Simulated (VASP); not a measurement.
A run of VASP 6.6.1 is set up as follows.

File POSCAR:

```
Si16C16O
1.0
   -4.3797050000      4.3797050000     -4.3797050000
    4.3797050000      4.3797050000      4.3797050000
    4.3797050000     -4.3797050000     -4.3797050000
Si C O
16 16 1
Direct
   -0.0002958900     -0.0004311200      0.7427252900
   -0.0003026900      0.2527342500      0.4868616500
   -0.0002956700      0.4927568500      0.2468626700
   -0.0002989900      0.7485770700     -0.0063186800
    0.2528706700      0.0017835400      0.5000488800
    0.2397083500      0.2527496600      0.2468662700
    0.2528768000      0.5059317200     -0.0040974400
    0.2506680300      0.7568876000      0.7510011400
    0.4955806000     -0.0004156800      0.2468713400
    0.4955656600      0.2527368700     -0.0063079500
    0.5038236500      0.5037012300      0.7509926700
    0.5038438400      0.7568775100      0.4978315100
    0.7596850300      0.0127290500      0.0068462200
    0.7465240500      0.2527549000      0.7427270100
    0.7487345300      0.5059197100      0.5000329900
    0.7465292700      0.7486160600      0.2468771600
   -0.0003002200     -0.0133128900     -0.0191892900
   -0.0002988800      0.2527446300      0.7467575900
   -0.0003022300      0.5188203300      0.5129256600
   -0.0003009500      0.7526421400      0.2468648200
    0.2497034900      0.0027396400      0.7468765500
    0.2657640900      0.2527384600      0.5129258400
    0.2657626700      0.5188053200      0.2468600800
    0.2497326000      0.7527758800     -0.0031305700
    0.4996981800      0.0027444400      0.4968684100
    0.4995982700      0.2527462100      0.2468664100
    0.4997031500      0.5027444700     -0.0031315300
    0.4998076600      0.7528482400      0.7469693500
    0.7336395500     -0.0133220500      0.2468645300
    0.7336472900      0.2527461600     -0.0192002000
    0.7496691100      0.5027419800      0.7468361200
    0.7497047200      0.7527411300      0.4968754700
   -0.0002862100      0.2527671100      0.2468895200
```

File INCAR.step1:

```
SYSTEM = Si16C16O
PREC = Accurate
ENCUT = 580
ISMEAR = -1
SIGMA = 0.01
LREAL = Auto
LASPH = .True.
NELM = 120
NBANDS = 89
NELECT = 136.0
GGA = PE
ALGO = Normal
EDIFF = 1E-5
LWAVE = .True.
LCHARG = .False.
GGA_COMPAT = .False.
```

INCAR.step2

```
SYSTEM = Si16C16O
PREC = Accurate
ENCUT = 580
EDIFF = 1E-6
ISMEAR = -1
SIGMA = 0.01
LREAL = Auto
LASPH = .True.
NELM = 120
ALGO = Normal
ISIF = 2
LWAVE = .False.
LCHARG = .False.
METAGGA = R2SCAN
LMIXTAU = .True.
NBANDS = 89
NELECT = 136.0
ISTART = 1
GGA_COMPAT = .False.
```

KPOINTS

```
Automatic mesh
0
Gamma
  1 1 1
  0.25 0.25 0.25
```

Potentials or basis: VASP PAW PBE potentials, release 64 (Si, C, O).

Launch:

```sh
$ cat potpaw_PBE.64/Si/POTCAR potpaw_PBE.64/C/POTCAR potpaw_PBE.64/O/POTCAR > POTCAR
$ cp INCAR.step1 INCAR
$ mpirun -np 1 vasp_std > vasp.out
$ cp INCAR.step2 INCAR
$ mpirun -np 1 vasp_std > vasp.out
```

Predict the largest force.

0.341 eV/Å.

Forces in eV/Å, atoms in the order of the input:
```
Si   0.019 -0.053 -0.052
Si  -0.192  0.193  0.195
Si  -0.195 -0.198 -0.198
Si   0.020  0.053  0.054
Si   0.047  0.050  0.015
Si   0.192 -0.193  0.195
Si   0.049 -0.015 -0.051
Si  -0.016 -0.048  0.047
Si  -0.048  0.013 -0.049
Si  -0.048  0.052 -0.014
Si  -0.048 -0.050  0.013
Si  -0.049 -0.012  0.051
Si   0.194  0.196 -0.195
Si   0.049 -0.051 -0.015
Si  -0.015  0.047 -0.048
Si   0.047  0.014  0.051
C   -0.066 -0.001 -0.001
C    0.008 -0.007 -0.007
C    0.064 -0.001 -0.002
C    0.007  0.007  0.007
C    0.000  0.002  0.002
C    0.000  0.000 -0.065
C    0.001  0.066 -0.001
C   -0.001 -0.005  0.000
C   -0.001  0.001  0.000
C   -0.007  0.008 -0.007
C    0.000  0.000  0.000
C   -0.007 -0.007  0.008
C    0.001 -0.064  0.001
C    0.001 -0.001  0.065
C   -0.001  0.001 -0.005
C    0.000  0.002  0.002
O   -0.002  0.000  0.002
```

Caveat: the k points lie up to 1.01 Å⁻¹ apart, too coarse for converged energies, forces and pressures; the cell carries a net charge on a neutralising background, which shifts energy and pressure; the PAW data sets were made with another functional, which shifts forces and pressure a little.

Timing: the r2SCAN single point behind this (33 atoms in its input) took 6.9 min of wall time on one MPI rank of Intel Xeon (Emerald Rapids). The host was shared with other jobs.
